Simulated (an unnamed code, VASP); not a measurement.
Two plane-wave programs on Sc4SiN

```
Sc Si N
1.0
     3.09114    0.00000    0.00000
     0.00000    3.09114    0.00000
     0.00000    0.00000   10.81093
Sc Si N
4 1 1
Cartesian
  1.5456 1.5456 1.8415
  0.0000 0.0000 7.0553
  0.0000 0.0000 3.7556
  1.5456 1.5456 8.9694
  1.5456 1.5456 5.4055
  0.0000 0.0000 0.0000
```

Change from the starting cell: species swapped into the Hf4AgPd type (P4/mmm, No. 123).

Alike in both runs: task single point; functional PBE; k mesh 6 × 6 × 2; occupations gaussian, width 0.1 eV; collinear spin.

|  | VASP | unnamed code |
| --- | --- | --- |
| version | VASP 6.6.1 | unnamed code |
| potentials or method | VASP PAW PBE potentials, release 64 (Sc_sv, Si, N) | scalar-relativistic, plane waves, PAW |
| plane-wave cutoff (eV) | 520 | 420 |
| valence electrons in the cell | 53 | 53 |

The unnamed code gave:

* gap on the k mesh at the Fermi level (eV): none
* pressure (GPa): 6.1
* traceless stress, the component that is largest in VASP (GPa): -4.54
* rms of the force components (eV/Å): 1.563
* net moment per atom (μB): 0.15
* size of the moment on the site where the two differ most (μB): 0.18

Problem. Estimate VASP's values.

Solution. gap on the k mesh at the Fermi level (eV): none; pressure (GPa): 6.3; traceless stress, the component that is largest in VASP (GPa): -4.15; rms of the force components (eV/Å): 1.543; net moment per atom (μB): 0.04; size of the moment on the site where the two differ most (μB): 0.04.

The net moments are unlike, so the other rows may belong to different states. Site moments also hang on the region over which each program counts them. Atom by atom the forces differ by 0.021 eV/Å (rms over components). A gap of «none» marks a metal or a gap that the smearing closes.

Run times:

|  | VASP | unnamed code |
| --- | --- | --- |
| wall time | not given | 16 s |
| run on | 1 core | 1 thread |
| processor | Intel Xeon Platinum 8259CL (Skylake/Cascade Lake) | Intel Xeon Platinum 8488C (Sapphire Rapids) |
| launch command | `mpirun -np 1 vasp_std > vasp.out` | `dft run input.yaml --threads 1 --pin off --max-ram 2560MiB --backend cpu --events-out ev --progress --plain --runs-dir out` |

Each run was timed once on a host shared with other jobs, which can slow it. A run may also have computed things that aren't shown. The unnamed code was a development build. These times show the scale of the cost.
